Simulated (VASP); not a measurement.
A run of VASP 6.6.1:

Contents of INCAR:

```
SYSTEM = Zn
  PREC = Accurate
  ENCUT = 520
  EDIFF = 1E-6
  ISMEAR = 0
  SIGMA = 0.1
  LREAL = .FALSE.
  LASPH = .TRUE.
  NELM = 80
  ALGO = Normal
  ISIF = 2
  LWAVE = .FALSE.
  LCHARG = .TRUE.
  GGA = PS
  LELF = .TRUE.
  LVHAR = .TRUE.
  NBANDS = 25
```

The input KPOINTS:

```
regular mesh
0
G
  6 6 4
  0 0 0
```

POSCAR

```
Zn
1.0
    3.6151095483      0.0000000000      0.0000000000
   -1.8075547742      3.1307767064      0.0000000000
    0.0000000000      0.0000000000      4.1014627979
Zn
3
Direct
    0.2254000000      0.0000000000      0.3333333333
    0.0000000000      0.2254000000      0.6666666667
    0.7746000000      0.7746000000      0.0000000000
```

Potentials or basis: VASP PAW PBE potentials, release 64 (Zn).

Launch:

```sh
$ cat potpaw_PBE.64/Zn/POTCAR > POTCAR
$ mpirun -np 1 vasp_std > vasp.out
```

Hardware: 1 thread of AMD EPYC 9R45 96-Core Processor (Zen 5), with other jobs on the host.

Problem. Estimate the wall time of this run.

Solution. It took 9.8 s on 1 thread of AMD EPYC 9R45 96-Core Processor (Zen 5), with other jobs on the host, peak memory 0.14 GiB. Counts: scf iterations 11, k points 24.
